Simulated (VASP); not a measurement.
Input of a VASP 6.6.1 run:

POSCAR

```
BN
1.0
   -2.5439665234      0.0000000000      0.0000000000
   -1.2719832617     -2.2031396357      0.0000000000
   -0.2543966523      0.0000000000     12.6232348039
B N
6 6
Direct
    0.6437550136      0.6666666667      0.2291165303
    0.6104216803      0.6666666667      0.5624498636
    0.5770883470      0.6666666667      0.8957831970
    0.3270883470      0.3333333333      0.0624498636
    0.2937550136      0.3333333333      0.3957831970
    0.2604216803      0.3333333333      0.7291165303
    0.6562416530      0.6666666667      0.1042501364
    0.6229083197      0.6666666667      0.4375834697
    0.5895749864      0.6666666667      0.7709168030
    0.2395749864      0.3333333333      0.9375834697
    0.3062416530      0.3333333333      0.2709168030
    0.2729083197      0.3333333333      0.6042501364
```

The input INCAR.step1:

```
SYSTEM = BN
  ALGO = Normal
  EDIFF = 1E-4
  ENCUT = 520
  GGA = PE
  ISMEAR = 0
  LASPH = .TRUE.
  LCHARG = .FALSE.
  LREAL = .FALSE.
  LWAVE = .TRUE.
  NBANDS = 36
  NELM = 80
  PREC = Accurate
  SIGMA = 0.05
```

Contents of INCAR.step2:

```
SYSTEM = BN
  ALGO = Normal
  EDIFF = 1E-6
  ENCUT = 520
  ISIF = 2
  ISMEAR = 0
  ISTART = 1
  LASPH = .TRUE.
  LCHARG = .TRUE.
  LELF = .TRUE.
  LMIXTAU = .TRUE.
  LREAL = .FALSE.
  LVHAR = .TRUE.
  LWAVE = .FALSE.
  METAGGA = R2SCAN
  NBANDS = 36
  NELM = 80
  PREC = Accurate
  SIGMA = 0.05
```

Contents of KPOINTS:

```
k-points
0
G
  10 10 2
  0 0 0
```

Potentials or basis: VASP PAW PBE potentials, release 64 (B, N).

Launch:

```bash
$ cat potpaw_PBE.64/B/POTCAR potpaw_PBE.64/N/POTCAR > POTCAR
$ cp INCAR.step1 INCAR
$ mpirun -np 1 vasp_std > vasp.out
$ cp INCAR.step2 INCAR
$ mpirun -np 1 vasp_std > vasp.out
```

Question: What does it give for the largest force?

Answer: 1.387 eV/Å.

Question: What does it give for the band gap on the k mesh?

Answer: 5.80 eV.

Stress tensor (GPa, compression positive):
```
 0.28 -0.75  6.71
-0.75  1.28 -0.42
 6.71 -0.42  1.61
```

Caveat: the cell differs from its parent crystal (the part above a cut slid along it); the PAW data sets were made with another functional, which shifts forces and pressure a little. A k mesh can miss the band edges.

Time and hardware: the r2SCAN single point behind this (12 atoms in its input) took 6.5 min of wall time on one MPI rank of Intel Xeon 6975P-C (Granite Rapids). The host was shared with other jobs.
